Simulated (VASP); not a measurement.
Wanted: the native input for a VASP 6.6.1 run.

```
Task                   : single point
Functional             : PBEsol
Potentials or basis    : VASP PAW PBE potentials, release 64 (Nb_sv)
Cutoff                 : 500 eV
k mesh                 : 14 × 14 × 14
Occupations            : gaussian, width 0.1 eV
Spin                   : no spin polarisation
Dipole correction      : no
Further INCAR settings : ALGO = Normal; EDIFF = 1e-06; NBANDS = 12
```

The structure of Nb lies in POSCAR:

```
Nb
1.0
   -1.6362360911      1.6362360911      1.6362360911
    1.6362360911     -1.6362360911      1.6362360911
    1.6362360911      1.6362360911     -1.6362360911
Nb
1
Direct
    0.0000000000      0.0000000000      0.0000000000
```

One way to write it, as run:

INCAR

```
  PREC = Accurate
  ENCUT = 500
  EDIFF = 1E-6
  ISMEAR = 0
  SIGMA = 0.1
  LREAL = F
  LASPH = T
  NELM = 120
  ALGO = Normal
  ISIF = 2
  LWAVE = F
  LCHARG = T
  GGA = PS
  LELF = T
  LVHAR = T
  NBANDS = 12
  GGA_COMPAT = F
```

KPOINTS

```
regular mesh
0
Gamma
  14 14 14
```

Potentials or basis: VASP PAW PBE potentials, release 64 (Nb_sv).

Launch:

```console
$ cat potpaw_PBE.64/Nb_sv/POTCAR > POTCAR
$ mpirun -np 1 vasp_std > vasp.out
```

It gave:

| Quantity | Value |
| --- | --- |
| Pressure | -0.3 GPa |
| Band gap on the k mesh | zero (an odd number of electrons rules out a gap without spin polarisation) |

Caveat: the PAW data sets were made with another functional, which shifts forces and pressure a little.

Wall time 16 s on 1 thread of Intel Xeon 8481C, with other jobs on the host, peak memory 0.15 GiB.
